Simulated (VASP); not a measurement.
Runs of VASP 6.6.1 on RaSbPt. The structure is that of space group P-6m2 (No. 187), or close to it. The cells are those of the table. 

```csv
task,cell,k mesh,cutoff (eV),gap on the mesh (eV),pressure (GPa)
single point,"a = 4.872, b = 4.872, c = 5.318 Å, angles 90.0, 90.0, 120.0°, 3 atoms",4 × 4 × 4,520,none,(a)
single point,"a = 4.659, b = 4.659, c = 5.333 Å, angles 90.0, 90.0, 120.0°, 3 atoms",4 × 4 × 4,520,none,-2.2
single point,"a = 4.630, b = 4.630, c = 5.159 Å, angles 90.0, 90.0, 120.0°, 3 atoms",8 × 8 × 8,520,none,-0.3
relaxation of shape and atoms at fixed volume,"relaxed from a = 4.620, b = 4.620, c = 5.424 Å, angles 90.0, 90.0, 120.0°, 3 atoms",4 × 4 × 4,600,none,-2.0
relaxation of shape and atoms at fixed volume,"relaxed from a = 4.608, b = 4.608, c = 5.211 Å, angles 90.0, 90.0, 120.0°, 3 atoms",8 × 8 × 8,600,none,-0.2
```

Alike in all rows: level PBE; potentials or basis VASP PAW PBE potentials, release 64 (Ra_sv, Pt, Sb); no spin polarisation; smearing gaussian 0.05 eV.

Fill in the values left out.

(a) -5.9.

Caveats: some runs use coarse meshes; spin-orbit coupling is left out, which moves the levels of the heavy elements.

A k mesh can miss the band edges, and the runs leave out spin-orbit coupling on Pt, Ra, Sb.

A gap of «none» marks levels without a gap at the run's occupations.

Wall time of the runs with 3 atoms in the input: PBE single point (3 runs), 19 to 64 s each; PBE cell relaxation (2 runs), 65 s to 3.3 min each. They ran on one MPI rank of AMD EPYC 9R45 (Zen 5). Launch command: `mpirun -np 1 vasp_std > vasp.out`. Each time covers all that its run computed. The hosts were shared with other jobs.
